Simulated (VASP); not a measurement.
Input of a VASP 6.6.1 run:

The input INCAR:

```
SYSTEM = ZnS
  PREC = Accurate
  ENCUT = 500
  EDIFF = 1E-6
  ISMEAR = 0
  SIGMA = 0.02
  LREAL = .FALSE.
  LASPH = .TRUE.
  NELM = 120
  ALGO = Normal
  ISIF = 2
  LWAVE = .FALSE.
  LCHARG = .FALSE.
  GGA = PE
  NBANDS = 16
  GGA_COMPAT = .FALSE.
```

File KPOINTS:

```
regular mesh
0
G
  10 10 10
  0 0 0
```

The input POSCAR:

```
ZnS
1.0
    0.0000000000      2.6660330620      2.6660330620
    2.6660330620      0.0000000000      2.6660330620
    2.6660330620      2.6660330620      0.0000000000
Zn S
1 1
Direct
    0.2500000000      0.2500000000      0.2500000000
    0.0000000000      0.0000000000      0.0000000000
```

Potentials or basis: VASP PAW PBE potentials, release 64 (Zn, S).

Run with:

```sh
$ cat potpaw_PBE.64/Zn/POTCAR potpaw_PBE.64/S/POTCAR > POTCAR
$ mpirun -np 1 vasp_std > vasp.out
```

Problem. What does it give for the pressure?

Solution. 5.1 GPa.

Problem. Estimate the band gap on the k mesh.

Solution. 2.29 eV.

Caveat: the cell stands under pressure. PBE gaps usually lie below the measured ones, often by a third to a half.

Cost: the PBE single point behind this (2 atoms in its input) took 22 s (wall time) on one MPI rank of Intel Xeon 8481C. The host was shared with other jobs, which can slow a run.
